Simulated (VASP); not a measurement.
# MnS (Rambergite) (P6_3mc) in VASP: a series of runs

MnS (Rambergite) is run at these levels: PBE; tasks: single point.

Program: VASP 6.6.1. These are calculated values, not measurements. Logs are shortened: lines on timing, memory, paths and dates and some standing lists are left out, and cuts for length are marked.

## (1) The cell of the first run

The structure is hexagonal, space group P6_3mc (No. 186). Conventional cell: a = 3.381 Å, b = 3.381 Å, c = 6.014 Å, α = 90.00°, β = 90.00°, γ = 120.00°. Within 2.8 Å of Mn (site symmetry 3m) lie 4 S at 2.13 to 2.16 Å. Within 2.8 Å of S (site symmetry 3m) lie 4 Mn at 2.13 to 2.16 Å.

## (2) Single point, PBE (volume scaled by 0.960)

Contents of INCAR:

```
PREC     = Accurate       # precision mode
ENCUT    = 520            # plane-wave cutoff, eV
EDIFF    = 1E-6           # SCF threshold, eV
ISMEAR   = 0              # smearing method
SIGMA    = 0.05           # smearing width, eV
LREAL    = False          # projectors in reciprocal space
LASPH    = True           # aspherical terms in the spheres
NELM     = 80             # most SCF steps
ALGO     = Normal         # electronic algorithm
ISIF     = 2              # what is computed and relaxed
LWAVE    = False          # write WAVECAR
LCHARG   = False          # write CHGCAR
GGA      = PE             # functional
NBANDS   = 27             # bands
```

Contents of KPOINTS:

```
Automatic mesh
0
Gamma
  12 12 6
```

Contents of POSCAR:

```
MnS
1.0
    3.3813247957      0.0000000000      0.0000000000
   -1.6906623979      2.9283131715      0.0000000000
    0.0000000000      0.0000000000      6.0144436126
Mn S
2 2
Direct
    0.3333333333      0.6666666667      0.0125569402
    0.6666666667      0.3333333333      0.5125569402
    0.3333333333      0.6666666667      0.3724430598
    0.6666666667      0.3333333333      0.8724430598
```

Potentials or basis: VASP PAW PBE potentials, release 64 (Mn_pv, S).

Started as:

```sh
$ cat potpaw_PBE.64/Mn_pv/POTCAR potpaw_PBE.64/S/POTCAR > POTCAR
$ mpirun -np 1 vasp_std > vasp.out
```

OUTCAR:

```text
PREC = Accurate
   ENCUT = 520
   EDIFF = 1E-6
   ISMEAR = 0
   LREAL = False
   LASPH = True
   NELM = 80
   ISIF = 2
   GGA = PE

 ion  position               nearest neighbor table
   1  0.333  0.667  0.013-   4 2.13   4 2.13   4 2.13   3 2.16
   2  0.667  0.333  0.513-   3 2.13   3 2.13   3 2.13   4 2.16
   3  0.333  0.667  0.372-   2 2.13   2 2.13   2 2.13   1 2.16
   4  0.667  0.333  0.872-   1 2.13   1 2.13   1 2.13   2 2.16

  LATTYP: Found a hexagonal cell.
 ALAT       =     3.3813247957
 C/A-ratio  =     1.7787240138

  Lattice vectors:

 A1 = (   3.3813247957,   0.0000000000,   0.0000000000)
 A2 = (  -1.6906623979,   2.9283131715,   0.0000000000)
 A3 = (   0.0000000000,   0.0000000000,   6.0144436126)

Analysis of symmetry for initial positions (statically):
=====================================================================
 Subroutine PRICEL returns:
 Original cell was already a primitive cell.

 Routine SETGRP: Setting up the symmetry group for a
 hexagonal supercell.

 Subroutine GETGRP returns: Found 12 space group operations
 (whereof  6 operations were pure point group operations)
 out of a pool of 24 trial point group operations.

The static configuration has the point symmetry C_3v.
 The point group associated with its full space group is C_6v.

Analysis of symmetry for dynamics (positions and initial velocities):
=====================================================================
 Subroutine PRICEL returns:
 Original cell was already a primitive cell.

 Routine SETGRP: Setting up the symmetry group for a
 hexagonal supercell.

 Subroutine GETGRP returns: Found 12 space group operations
 (whereof  6 operations were pure point group operations)
 out of a pool of 24 trial point group operations.

The dynamic configuration has the point symmetry C_3v.
 The point group associated with its full space group is C_6v.

 Subroutine INISYM returns: Found 12 space group operations
 (whereof  6 operations are pure point group operations),
 and found     1 'primitive' translations

----------------------------------------------------------------------------------------

                                     Primitive cell

  volume of cell :      59.5525

  direct lattice vectors                    reciprocal lattice vectors
     3.381324796  0.000000000  0.000000000     0.295742072  0.170746765  0.000000000
    -1.690662398  2.928313172  0.000000000     0.000000000  0.341493529  0.000000000
     0.000000000  0.000000000  6.014443613     0.000000000  0.000000000  0.166266419

  length of vectors
     3.381324796  3.381324796  6.014443613     0.341493529  0.341493529  0.166266419

  position of ions in fractional coordinates (direct lattice)
     0.333333333  0.666666667  0.012556940
     0.666666667  0.333333333  0.512556940
     0.333333333  0.666666667  0.372443060
     0.666666667  0.333333333  0.872443060

  ion indices of the primitive-cell ions
   primitive index   ion index
                 1           1
                 2           2
                 3           3
                 4           4

----------------------------------------------------------------------------------------

 KPOINTS: Automatic mesh

Automatic generation of k-mesh.
 Grid dimensions read from file:
 generate k-points for:   12   12    6

 Generating k-lattice:

  Cartesian coordinates                     Fractional coordinates (reciprocal lattice)
     0.024645173  0.014228897  0.000000000     0.083333333 -0.000000000  0.000000000
     0.000000000  0.028457794  0.000000000     0.000000000  0.083333333  0.000000000
     0.000000000  0.000000000  0.027711070     0.000000000  0.000000000  0.166666667

  Length of vectors
     0.028457794  0.028457794  0.027711070

  Shift w.r.t. Gamma in fractional coordinates (k-lattice)
     0.000000000  0.000000000  0.000000000

 Subroutine IBZKPT returns following result:
 ===========================================

 Found     76 irreducible k-points:

 Following reciprocal coordinates:
            Coordinates               Weight
  0.000000  0.000000  0.000000      1.000000
  0.083333 -0.000000  0.000000      6.000000
  0.166667 -0.000000  0.000000      6.000000
  0.250000 -0.000000  0.000000      6.000000
  0.333333  0.000000  0.000000      6.000000
  0.416667 -0.000000  0.000000      6.000000
[... 16 lines left out ...]
  0.250000 -0.000000  0.166667     12.000000
  0.333333  0.000000  0.166667     12.000000
 [... further k-points ...]
   k-points           NKPTS =     76   k-points in BZ     NKDIM =     76   number of bands    NBANDS=     27
   number of dos      NEDOS =    301   number of ions     NIONS =      4
   total plane-waves  NPLWV =  37632
   dimension x,y,z NGX =    28 NGY =   28 NGZ =   48
   dimension x,y,z NGXF=    56 NGYF=   56 NGZF=   96
   ions per type =               2   2
   NGX,Y,Z   is equivalent  to a cutoff of  13.77, 13.77, 13.27 a.u.
   NGXF,Y,Z  is equivalent  to a cutoff of  27.53, 27.53, 26.54 a.u.
 SYSTEM =  unknown system
   PREC   = accura    normal or accurate (medium, high low for compatibility)
   ISTART =      0    job   : 0-new  1-cont  2-samecut
   ICHARG =      2    charge: 1-file 2-atom 10-const
   ISPIN  =      1    spin polarized calculation?
   LNONCOLLINEAR =      F non collinear calculations
   LSORBIT =      F    spin-orbit coupling
   LASPH  =      T    aspherical Exc in radial PAW
   ENCUT  =  520.0 eV  38.22 Ry    6.18 a.u.   6.29  6.29 11.18*2*pi/ulx,y,z
   NELM   =     80;   NELMIN=  2; NELMDL= -5     # of ELM steps
   EDIFF  = 0.1E-05   stopping-criterion for ELM
   LREAL  =      F    real-space projection
   EDIFFG = 0.1E-04   stopping-criterion for IOM
   NSW    =      0    number of steps for IOM
   IBRION =     -1    ionic relax: 0-MD 1-quasi-New 2-CG
   NFREE  =      0    steps in history (QN), initial steepest desc. (CG)
   ISIF   =      2    stress and relaxation
   ISYM   =      2    0-nonsym 1-usesym 2-fastsym
   POTIM  = 0.5000    time-step for ionic-motion
   TEBEG  =    0.0;   TEEND  =   0.0 temperature during run
   PSTRESS=    0.0 pullay stress
   NELECT =      38.0000    total number of electrons
   NUPDOWN=      -1.0000    fix difference up-down
   EMIN   =  10.00;   EMAX   =-10.00  energy-range for DOS
   EFERMI =   0.00;   METHOD = LEGACY
   ISMEAR =     0;   SIGMA  =   0.05  broadening in eV -4-tet -1-fermi 0-gaus
   EFERMI_NEDOS =   21; number of points for ismear=-14 and -15
   IALGO  =     38    algorithm
   IMIX   =      4    mixing-type and parameters
     AMIX     =   0.40;   BMIX     =  1.00
     AMIX_MAG =   1.60;   BMIX_MAG =  1.00
  volume/ion in A,a.u.               =      14.89       100.47
  Fermi-wavevector in a.u.,A,eV,Ry     =   1.409406  2.663391 27.026951  1.986425
  Thomas-Fermi vector in A             =   2.531465
   LORBIT       =      0    0 simple, 1 ext, 2 COOP (PROOUT), +10 PAW based schemes
   GGA     = PE    functional components
   LHFCALC =     F    Hartree Fock is set to
   AEXX    =    0.0000 exact exchange contribution
   IVDW    =     0    specifies the selected vdW correction
   LEPSILON=     F    determine dielectric tensor
   LRPA    =     F    only Hartree local field effects (RPA)
 non-spin polarized calculation
 Gauss-broadening in eV      SIGMA  =   0.05
  energy-cutoff  :      520.00
  volume of cell :       59.55
 maximum number of plane-waves:      1622
 NGX is ok and might be reduce to    28
   NGX = 13   NGY = 13   NGZ = 23

 number of electron      37.9999997 magnetization

 Free energy of the ion-electron system (eV)
  ---------------------------------------------------
  ext. energy  EPLUGINS =         0.00000000
  ---------------------------------------------------
  free energy    TOTEN  =       -27.00509562 eV

  energy without entropy =      -26.99704354  energy(sigma->0) =      -27.00106958

 E-fermi :   7.6030     XC(G=0): -11.3317

 val. band max:        7.6024800912   @ k =   0.0833   0.0833   0.3333
 cond. band min:       7.6059252585   @ k =   0.3333   0.2500   0.5000
 fundamental gap:      0.0034451674
 Fermi energy:         7.6030125668

 k-point     1 :       0.0000    0.0000    0.0000
  band No.  band energies     occupation
      1     -40.2138      2.00000
      2     -40.1923      2.00000
      3     -40.0300      2.00000
      4     -40.0300      2.00000
      5     -40.0274      2.00000
      6     -40.0274      2.00000
[... 19 lines left out ...]
     26      13.9781      0.00000
     27      14.6753      0.00000

 k-point     2 :       0.0833   -0.0000    0.0000
  band No.  band energies     occupation
      1     -40.2132      2.00000
      2     -40.1924      2.00000
      3     -40.0319      2.00000
      4     -40.0306      2.00000
      5     -40.0294      2.00000
      6     -40.0278      2.00000
[... 19 lines left out ...]
     26      14.3065      0.00000
     27      14.9575      0.00000

 k-point     3 :       0.1667   -0.0000    0.0000
  band No.  band energies     occupation
      1     -40.2116      2.00000
      2     -40.1927      2.00000
      3     -40.0371      2.00000
      4     -40.0347      2.00000
      5     -40.0319      2.00000
      6     -40.0290      2.00000
[... 19 lines left out ...]
     26      14.7929      0.00000
     27      15.0955      0.00000

 k-point     4 :       0.2500   -0.0000    0.0000
  band No.  band energies     occupation
      1     -40.2093      2.00000
      2     -40.1933      2.00000
      3     -40.0443      2.00000
      4     -40.0420      2.00000
      5     -40.0339      2.00000
      6     -40.0306      2.00000
[... 19 lines left out ...]
     26      14.2863      0.00000
     27      15.3177      0.00000

 k-point     5 :       0.3333    0.0000    0.0000
  band No.  band energies     occupation
      1     -40.2066      2.00000
      2     -40.1942      2.00000
      3     -40.0514      2.00000
      4     -40.0492      2.00000
      5     -40.0358      2.00000
      6     -40.0322      2.00000
[... 19 lines left out ...]
     26      13.8433      0.00000
     27      15.1138      0.00000

 k-point     6 :       0.4167   -0.0000    0.0000
  band No.  band energies     occupation
      1     -40.2042      2.00000
      2     -40.1954      2.00000
      3     -40.0567      2.00000
      4     -40.0545      2.00000
      5     -40.0372      2.00000
      6     -40.0334      2.00000
[... 444 lines left out ...]
      1     -40.2118      2.00000
      2     -40.1938      2.00000
      3     -40.0318      2.00000
      4     -40.0304      2.00000
      5     -40.0295      2.00000
      6     -40.0280      2.00000
[... 19 lines left out ...]
     26      14.2372      0.00000
     27      14.9441      0.00000

 k-point    22 :       0.1667   -0.0000    0.1667
  band No.  band energies     occupation
      1     -40.2104      2.00000
      2     -40.1940      2.00000
      3     -40.0370      2.00000
      4     -40.0349      2.00000
      5     -40.0318      2.00000
      6     -40.0292      2.00000
[... 19 lines left out ...]
     26      14.8275      0.00000
     27      15.1188      0.00000

 k-point    23 :       0.2500   -0.0000    0.1667
  band No.  band energies     occupation
      1     -40.2082      2.00000
      2     -40.1944      2.00000
      3     -40.0441      2.00000
      4     -40.0421      2.00000
      5     -40.0336      2.00000
      6     -40.0308      2.00000
[... 19 lines left out ...]
     26      14.4800      0.00000
     27      15.2777      0.00000

 k-point    24 :       0.3333    0.0000    0.1667
  band No.  band energies     occupation
      1     -40.2058      2.00000
      2     -40.1951      2.00000
      3     -40.0513      2.00000
      4     -40.0493      2.00000
      5     -40.0355      2.00000
      6     -40.0325      2.00000
[... 19 lines left out ...]
     26      14.1003      0.00000
     27      15.3601      0.00000

 [... further k-points ...]
[... 5 lines left out ...]
  --------------------------------------------------------------------------------------
  -------------------------------------------------------------------------------------
  Total        2.0894935      2.0894935      2.0874103     -0.0000000      0.0000000     -0.0000000
  in kB       56.2149384     56.2149384     56.1588941     -0.0000000      0.0000000     -0.0000000
  external PRESSURE =      56.1962570 kB  Pullay stress =       0.0000000 kB

 VOLUME and BASIS-vectors are now :
 -----------------------------------------------------------------------------
  energy-cutoff  :      520.00
  volume of cell :       59.55
      direct lattice vectors                 reciprocal lattice vectors
     3.381324796  0.000000000  0.000000000     0.295742072  0.170746765  0.000000000
    -1.690662398  2.928313172  0.000000000     0.000000000  0.341493529  0.000000000
     0.000000000  0.000000000  6.014443613     0.000000000  0.000000000  0.166266419

 POSITION                                       TOTAL-FORCE (eV/Angst)
 -----------------------------------------------------------------------------------
     -0.00000      1.95221      0.07552         0.000000      0.000000      0.004223
      1.69066      0.97610      3.08274        -0.000000     -0.000000      0.004223
     -0.00000      1.95221      2.24004        -0.000000     -0.000000     -0.004223
      1.69066      0.97610      5.24726         0.000000      0.000000     -0.004223
 -----------------------------------------------------------------------------------
    total drift:                               -0.000000     -0.000000     -0.001784

  FREE ENERGIE OF THE ION-ELECTRON SYSTEM (eV)
  ---------------------------------------------------
  free  energy   TOTEN  =       -27.0050956153 eV

  energy  without entropy=      -26.9970435414  energy(sigma->0) =      -27.00106958
```

Wall time 1.8 min (1 thread of Intel Xeon Platinum 8259CL at 2.50GHz (Skylake/Cascade Lake), shared host); peak memory 0.24 GiB.

What came out:

| Property | Result |
| --- | --- |
| Free energy | -27.0051 eV |
| Pressure | 5.6 GPa |
| Largest force | 0.004 eV/Å |
| Band gap on the k mesh | zero (band 19 reaches 8.52 eV, above the bottom of band 20 at 7.43 eV) |

Forces on the atoms (eV/Å):
```
Mn   0.000  0.000  0.004
Mn   0.000  0.000  0.004
S    0.000  0.000 -0.004
S    0.000  0.000 -0.004
```

Caveat: the cell differs from its parent crystal (volume scaled by 0.960); the run has no spin polarisation; semilocal functionals often make such compounds metallic where correlation or magnetic order opens a gap, which also shifts bond lengths.

## (3) Single point, PBE (volume scaled by 0.980)

INCAR, as its differences from that of step 2:

```diff
@@ -7,3 +7,3 @@
 LASPH    = True           # aspherical terms in the spheres
-NELM     = 80             # most SCF steps
+NELM     = 100            # most SCF steps
 ALGO     = Normal         # electronic algorithm
```

Contents of KPOINTS:

```
regular mesh
0
Gamma
  12 12 6
```

Contents of POSCAR:

```
MnS
1.0
    3.4213521219      0.0000000000      0.0000000000
   -1.7106760609      2.9629778529      0.0000000000
    0.0000000000      0.0000000000      5.9969238141
Mn S
2 2
Direct
    0.3333333333      0.6666666667      0.0111561790
    0.6666666667      0.3333333333      0.5111561790
    0.3333333333      0.6666666667      0.3738438210
    0.6666666667      0.3333333333      0.8738438210
```

Potentials or basis: VASP PAW PBE potentials, release 64 (Mn_pv, S).

Started as:

```sh
$ cat potpaw_PBE.64/Mn_pv/POTCAR potpaw_PBE.64/S/POTCAR > POTCAR
$ mpirun -np 1 vasp_std > vasp.out
```

It took 97 s on 1 thread of Intel Xeon Platinum 8259CL at 2.50GHz (Skylake/Cascade Lake), shared host; peak memory 0.25 GiB.

The run converged. Its results:

| Property | Result |
| --- | --- |
| Free energy | -27.0376 eV |
| Pressure | 2.8 GPa |
| Largest force | 0.005 eV/Å |
| Band gap on the k mesh | zero (band 19 reaches 8.35 eV, above the bottom of band 20 at 7.18 eV) |

Forces in eV/Å, atoms in the order of the input:
```
Mn   0.000  0.000 -0.005
Mn   0.000  0.000 -0.005
S    0.000  0.000  0.005
S    0.000  0.000  0.005
```

Stress tensor (GPa, compression positive):
```
2.77 0.00 0.00
0.00 2.77 0.00
0.00 0.00 2.88
```

Levels at points of the mesh, in eV from the Fermi level:
| k point | band 17 | band 18 | band 19 | band 20 | band 21 | band 22 |
| --- | --- | --- | --- | --- | --- | --- |
| (0.00, 0.00, 0.00) | -0.52 | -0.46 | -0.46 | 2.08 | 2.08 | 3.29 |
| (0.50, 0.00, 0.00) | -0.25 | -0.17 | -0.17 | -0.04 | 0.33 | 0.41 |
| (0.00, 0.00, 0.50) | -0.68 | -0.68 | 0.98 | 0.98 | 2.77 | 2.77 |
| (0.50, 0.00, 0.50) | -0.25 | -0.25 | -0.20 | -0.20 | 0.82 | 0.82 |

Caveat: the cell differs from its parent crystal (volume scaled by 0.980); the run has no spin polarisation; semilocal functionals often make such compounds metallic where correlation or magnetic order opens a gap, which also shifts bond lengths. Spin polarisation is off, so any magnetic state and its effect on volume and gap are missing.

## (4) Single point, PBE

This run uses another cell than the first one, of 15.51 Å³/atom, 1.042 times its volume.

Contents of INCAR:

```
ALGO = Normal
EDIFF = 1E-6
ENCUT = 520
GGA = PE
ISIF = 2
ISMEAR = 0
LASPH = T
LCHARG = F
LREAL = F
LWAVE = F
NBANDS = 27
NELM = 80
PREC = Accurate
SIGMA = 0.05
```

Contents of KPOINTS:

```
k-points
0
Gamma
  12 12 6
```

Contents of POSCAR:

```
MnS
1.0
    3.4515860431      0.0000000000      0.0000000000
   -1.7257930215      2.9891611967      0.0000000000
    0.0000000000      0.0000000000      6.0125762170
Mn S
2 2
Direct
    0.3333333333      0.6666666667      0.0104739061
    0.6666666667      0.3333333333      0.5104739061
    0.3333333333      0.6666666667      0.3745260939
    0.6666666667      0.3333333333      0.8745260939
```

Started as:

```sh
$ cat potpaw_PBE.64/Mn_pv/POTCAR potpaw_PBE.64/S/POTCAR > POTCAR
$ mpirun -np 1 vasp_std > vasp.out
```

It took 99 s on 1 thread of Intel Xeon Platinum 8259CL at 2.50GHz (Skylake/Cascade Lake), shared host; peak memory 0.25 GiB.

The run converged. Its results:

| Quantity | Value |
| --- | --- |
| Free energy | -27.0489 eV |
| Pressure | 0.1 GPa |
| Band gap on the k mesh | zero (band 19 reaches 8.14 eV, above the bottom of band 20 at 6.94 eV) |

Forces on the atoms (eV/Å):
```
Mn   0.000  0.000 -0.003
Mn   0.000  0.000 -0.003
S    0.000  0.000  0.003
S    0.000  0.000  0.003
```

Levels at points of the mesh, in eV from the Fermi level:
```csv
k point,band 16,band 17,band 18,band 19,band 20,band 21,band 22,band 23
"(0.00, 0.00, 0.00)",-0.98,-0.48,-0.44,-0.44,2.03,2.03,3.22,3.63
"(0.50, 0.00, 0.00)",-1.29,-0.26,-0.18,-0.18,-0.04,0.32,0.41,1.57
"(0.00, 0.00, 0.50)",-0.66,-0.66,-0.66,0.98,0.98,2.70,2.70,2.70
"(0.50, 0.00, 0.50)",-0.83,-0.25,-0.25,-0.21,-0.21,0.82,0.82,1.25
```

Caveat: the run has no spin polarisation; semilocal functionals often make such compounds metallic where correlation or magnetic order opens a gap, which also shifts bond lengths. With open d or f shells a metallic result of PBE can be an artefact of self-interaction; +U or a hybrid may open a gap.

## (5) Summary

| cell | gap on the mesh (eV) | pressure (GPa) |
| --- | --- | --- |
| a = 3.381, b = 3.381, c = 6.014 Å, angles 90.0, 90.0, 120.0°, 4 atoms | none | 5.6 |
| a = 3.421, b = 3.421, c = 5.997 Å, angles 90.0, 90.0, 120.0°, 4 atoms | none | 2.8 |
| a = 3.452, b = 3.452, c = 6.013 Å, angles 90.0, 90.0, 120.0°, 4 atoms | none | 0.1 |

Alike in all rows: task single point; level PBE; potentials or basis VASP PAW PBE potentials, release 64 (Mn_pv, S); no spin polarisation; k mesh 12 × 12 × 6; cutoff (eV) 520; smearing gaussian 0.05 eV.

Caveats: the run has no spin polarisation; semilocal functionals often make such compounds metallic where correlation or magnetic order opens a gap, which also shifts bond lengths.

Total energies depend on the potentials used, so only differences within one code and one set of settings carry meaning.
